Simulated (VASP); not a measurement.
# TiSe2 (P-3m1) in VASP: single point with PBE

Aim: the single point of TiSe2 with PBE.

Program: VASP 6.6.1. These are calculated values, not measurements. Logs are shortened: lines on timing, memory, paths and dates and some standing lists are left out, and cuts for length are marked.

## Step 1: The cell of the first run

It takes space group P-3m1 (No. 164, trigonal). The conventional cell has a = 3.543 Å, b = 3.543 Å, c = 6.670 Å, α = 90.00°, β = 90.00°, γ = 120.00°. Ti (site symmetry -3m) has 6 Se at 2.56 Å within 3.4 Å. Within 3.4 Å of Se (site symmetry 3m) lie 3 Ti at 2.56 Å.

## Step 2: Single point, PBE, non-collinear spin, zero start, spin-orbit coupling

INCAR reads:

```
SYSTEM = TiSe2
ALGO = Normal ; EDIFF = 1E-6
ENCUT = 500 ; GGA = PE
GGA_COMPAT = .False. ; ISIF = 2
ISMEAR = 0 ; KPAR = 4
LASPH = .True. ; LCHARG = .True.
LMAXMIX = 4 ; LORBIT = 11
LORBMOM = .True. ; LREAL = .False.
LSORBIT = .True. ; LVHAR = .True.
LWAVE = .False. ; MAGMOM = 0 0 0 0 0 0 0 0 0
NBANDS = 37 ; NELM = 200
PREC = Accurate ; SIGMA = 0.05
```

KPOINTS reads:

```
k-points
0
Gamma
  18 18 9
  0 0 0
```

POSCAR reads:

```
TiSe2
1.0
    3.5431360632      0.0000000000      0.0000000000
   -1.7715680316      3.0684458398      0.0000000000
    0.0000000000      0.0000000000      6.6702112453
Ti Se
1 2
Direct
    0.0000000000      0.0000000000      0.0000000000
    0.3333333333      0.6666666667      0.2318608152
    0.6666666667      0.3333333333      0.7681391848
```

Potentials or basis: VASP PAW PBE potentials, release 64 (Ti_sv, Se).

The run is started by

```sh
cat potpaw_PBE.64/Ti_sv/POTCAR potpaw_PBE.64/Se/POTCAR > POTCAR
mpirun -np 4 vasp_ncl > vasp.out
```

OUTCAR:

```text
SYSTEM = TiSe2
   EDIFF = 1E-6
   ENCUT = 500
   GGA = PE
   ISIF = 2
   ISMEAR = 0
   LASPH = .True.
   LORBIT = 11
   LREAL = .False.
   LSORBIT = .True.
   NELM = 200
   PREC = Accurate

 ion  position               nearest neighbor table
   1  0.000  0.000  0.000-   2 2.56   3 2.56   3 2.56   2 2.56   3 2.56   2 2.56
   2  0.333  0.667  0.232-   1 2.56   1 2.56   1 2.56
   3  0.667  0.333  0.768-   1 2.56   1 2.56   1 2.56

  LATTYP: Found a hexagonal cell.
 ALAT       =     3.5431360632
 C/A-ratio  =     1.8825727057

  Lattice vectors:

 A1 = (   3.5431360632,   0.0000000000,   0.0000000000)
 A2 = (  -1.7715680316,   3.0684458398,   0.0000000000)
 A3 = (   0.0000000000,   0.0000000000,   6.6702112453)

Analysis of symmetry for initial positions (statically):
=====================================================================
 Subroutine PRICEL returns:
 Original cell was already a primitive cell.

 Routine SETGRP: Setting up the symmetry group for a
 hexagonal supercell.

 Subroutine GETGRP returns: Found 12 space group operations
 (whereof 12 operations were pure point group operations)
 out of a pool of 24 trial point group operations.

The static configuration has the point symmetry D_3d.

Analysis of symmetry for dynamics (positions and initial velocities):
=====================================================================
 Subroutine PRICEL returns:
 Original cell was already a primitive cell.

 Routine SETGRP: Setting up the symmetry group for a
 hexagonal supercell.

 Subroutine GETGRP returns: Found 12 space group operations
 (whereof 12 operations were pure point group operations)
 out of a pool of 24 trial point group operations.

The dynamic configuration has the point symmetry D_3d.

Analysis of structural, dynamic, and magnetic symmetry:
=====================================================================
 Subroutine PRICEL returns:
 Original cell was already a primitive cell.

 Routine SETGRP: Setting up the symmetry group for a
 hexagonal supercell.

 Subroutine GETGRP returns: Found 12 space group operations
 (whereof 12 operations were pure point group operations)
 out of a pool of 24 trial point group operations.

The overall configuration has the point symmetry D_3d.

 Subroutine INISYM returns: Found 12 space group operations
 (whereof 12 operations are pure point group operations),
 and found     1 'primitive' translations

----------------------------------------------------------------------------------------

                                     Primitive cell

  volume of cell :      72.5180

  direct lattice vectors                    reciprocal lattice vectors
     3.543136063  0.000000000  0.000000000     0.282235845  0.162948941  0.000000000
    -1.771568032  3.068445840  0.000000000     0.000000000  0.325897882  0.000000000
     0.000000000  0.000000000  6.670211245     0.000000000  0.000000000  0.149920289

  length of vectors
     3.543136063  3.543136063  6.670211245     0.325897882  0.325897882  0.149920289

  position of ions in fractional coordinates (direct lattice)
     0.000000000  0.000000000  0.000000000
     0.333333333  0.666666667  0.231860815
     0.666666667  0.333333333  0.768139185

  ion indices of the primitive-cell ions
   primitive index   ion index
                 1           1
                 2           2
                 3           3

----------------------------------------------------------------------------------------

 KPOINTS: k-points

Automatic generation of k-mesh.
 Grid dimensions read from file:
 generate k-points for:   18   18    9

 Generating k-lattice:

  Cartesian coordinates                     Fractional coordinates (reciprocal lattice)
     0.015679769  0.009052719  0.000000000     0.055555556  0.000000000  0.000000000
     0.000000000  0.018105438  0.000000000     0.000000000  0.055555556  0.000000000
     0.000000000  0.000000000  0.016657810     0.000000000  0.000000000  0.111111111

[... 99 lines left out ...]

 number of electron      23.9999996 magnetization      -0.0000000      0.0000000      0.0000000

 Free energy of the ion-electron system (eV)
  ---------------------------------------------------
  ext. energy  EPLUGINS =         0.00000000
  ---------------------------------------------------
  free energy    TOTEN  =       -18.25569825 eV

  energy without entropy =      -18.25490031  energy(sigma->0) =      -18.25529928

 E-fermi :   3.7290     XC(G=0):  -9.3284

 val. band max:        3.7167697953   @ k =   0.0000   0.3889   0.2222
 cond. band min:       3.7345293061   @ k =   0.3889   0.0000   0.4444
 fundamental gap:      0.0177595108
 Fermi energy:         3.7290319981

 k-point     1 :       0.0000    0.0000    0.0000
  band No.  band energies     occupation
      1     -53.9525      1.00000
      2     -53.9525      1.00000
      3     -30.5992      1.00000
      4     -30.5992      1.00000
      5     -29.9521      1.00000
      6     -29.9521      1.00000
[... 925 lines left out ...]
     35      10.2165      0.00000
     36      10.2187      0.00000

 [... further k-points ...]

 [bands above 36 left out]

------------------------ aborting loop because EDIFF is reached ----------------------------------------

  FORCE on cell =-STRESS in cart. coord.  units (eV):
  Direction    XX          YY          ZZ          XY          YZ          ZX
  --------------------------------------------------------------------------------------
  -------------------------------------------------------------------------------------
  Total        0.0147741      0.0147741      0.0793897      0.0000000      0.0000000      0.0000000
  in kB        0.3264125      0.3264125      1.7539970      0.0000000      0.0000000      0.0000000
  external PRESSURE =       0.8022740 kB  Pullay stress =       0.0000000 kB

 VOLUME and BASIS-vectors are now :
 -----------------------------------------------------------------------------
  energy-cutoff  :      500.00
  volume of cell :       72.52
      direct lattice vectors                 reciprocal lattice vectors
     3.543136063  0.000000000  0.000000000     0.282235845  0.162948941  0.000000000
    -1.771568032  3.068445840  0.000000000     0.000000000  0.325897882  0.000000000
     0.000000000  0.000000000  6.670211245     0.000000000  0.000000000  0.149920289

 POSITION                                       TOTAL-FORCE (eV/Angst)
 -----------------------------------------------------------------------------------
      0.00000      0.00000      0.00000        -0.000000      0.000000      0.000000
     -0.00000      2.04563      1.54656         0.000000      0.000000      0.024678
      1.77157      1.02282      5.12365        -0.000000     -0.000000     -0.024678
 -----------------------------------------------------------------------------------
    total drift:                                0.000000     -0.000000      0.000000

  FREE ENERGIE OF THE ION-ELECTRON SYSTEM (eV)
  ---------------------------------------------------
  free  energy   TOTEN  =       -18.2556982520 eV

  energy  without entropy=      -18.2549003080  energy(sigma->0) =      -18.25529928

 orbital moment (x)

 # of ion     p       d       tot
 ----------------------------------------
  1        -0.000  -0.000  -0.000
  2        -0.000  -0.000  -0.000
  3        -0.000   0.000  -0.000
 ----------------------------------------
           -0.000  -0.000  -0.000

 orbital moment (y)

 # of ion     p       d       tot
 ----------------------------------------
  1         0.000   0.000   0.000
  2         0.000   0.000   0.000
  3        -0.000   0.000  -0.000
 ----------------------------------------
           -0.000   0.000  -0.000

 orbital moment (z)

 # of ion     p       d       tot
 ----------------------------------------
  1         0.000   0.000   0.000
  2         0.000   0.000   0.000
  3         0.000  -0.000  -0.000
 ----------------------------------------
            0.000   0.000   0.000

 Spin-Orbit-Coupling matrix elements

 Ion:    1  E_soc:     -0.0122404
 l=   1
     0.0000000    -0.0017538    -0.0017705
    -0.0017538     0.0000000    -0.0017538
    -0.0017705    -0.0017538     0.0000000
 l=   2
     0.0000000    -0.0000792     0.0000000    -0.0000792    -0.0001502
    -0.0000792     0.0000000    -0.0001283    -0.0001186    -0.0000792
     0.0000000    -0.0001283     0.0000000    -0.0001283     0.0000000
    -0.0000792    -0.0001186    -0.0001283     0.0000000    -0.0000792
    -0.0001502    -0.0000792     0.0000000    -0.0000792     0.0000000
 l=   3
     0.0000000     0.0000000     0.0000000     0.0000000     0.0000000     0.0000000     0.0000000
     0.0000000     0.0000000     0.0000000     0.0000000     0.0000000     0.0000000     0.0000000
     0.0000000     0.0000000     0.0000000     0.0000000     0.0000000     0.0000000     0.0000000
     0.0000000     0.0000000     0.0000000     0.0000000     0.0000000     0.0000000     0.0000000
[... 29 lines left out ...]
 l=   2
     0.0000000    -0.0000002     0.0000000    -0.0000002    -0.0000017
    -0.0000002     0.0000000     0.0000029     0.0000038    -0.0000002
     0.0000000     0.0000029     0.0000000     0.0000029     0.0000000
    -0.0000002     0.0000038     0.0000029     0.0000000    -0.0000002
    -0.0000017    -0.0000002     0.0000000    -0.0000002     0.0000000
 l=   3
     0.0000000     0.0000000     0.0000000     0.0000000     0.0000000     0.0000000     0.0000000
     0.0000000     0.0000000     0.0000000     0.0000000     0.0000000     0.0000000     0.0000000
     0.0000000     0.0000000     0.0000000     0.0000000     0.0000000     0.0000000     0.0000000
     0.0000000     0.0000000     0.0000000     0.0000000     0.0000000     0.0000000     0.0000000
     0.0000000     0.0000000     0.0000000     0.0000000     0.0000000     0.0000000     0.0000000
     0.0000000     0.0000000     0.0000000     0.0000000     0.0000000     0.0000000     0.0000000
     0.0000000     0.0000000     0.0000000     0.0000000     0.0000000     0.0000000     0.0000000

 total charge

# of ion       s       p       d       tot
------------------------------------------
    1        2.179   6.158   1.810  10.147
    2        1.472   2.355   0.032   3.859
    3        1.472   2.355   0.032   3.859
--------------------------------------------------
tot          5.124  10.868   1.874  17.866

 magnetization (x)

# of ion       s       p       d       tot
------------------------------------------
    1       -0.000   0.000   0.000  -0.000
    2        0.000  -0.000   0.000  -0.000
    3        0.000  -0.000   0.000  -0.000
--------------------------------------------------
tot          0.000  -0.000   0.000  -0.000

 magnetization (y)

# of ion       s       p       d       tot
------------------------------------------
    1        0.000   0.000  -0.000   0.000
    2        0.000   0.000   0.000   0.000
    3        0.000   0.000   0.000   0.000
--------------------------------------------------
tot          0.000   0.000  -0.000   0.000

 magnetization (z)

# of ion       s       p       d       tot
------------------------------------------
    1        0.000  -0.000   0.000  -0.000
    2        0.000   0.000   0.000   0.000
    3        0.000   0.000   0.000   0.000
--------------------------------------------------
tot          0.000  -0.000   0.000  -0.000
```

Wall time 6.1 min (4 MPI ranks of Intel Xeon 6975P-C (Granite Rapids), shared host); peak memory 1.1 GiB.

Results:

- Free energy: -18.2557 eV
- Pressure: 0.1 GPa
- Largest force: 0.025 eV/Å
- Net moment: 0.00 μB per cell
- Valence electrons inside the program's atomic spheres: Ti 10.15; Se 3.86

Forces in eV/Å, atoms in the order of the input:
```
Ti   0.000  0.000  0.000
Se   0.000  0.000  0.025
Se   0.000  0.000 -0.025
```

Moments on the atoms (μB; x, y, z):
```
Ti  0.00 0.00 0.00
Se  0.00 0.00 0.00
Se  0.00 0.00 0.00
```

Caveat: this functional lacks dispersion, which binds layers or chains, so the pressure and a relaxed spacing across them are unreliable.
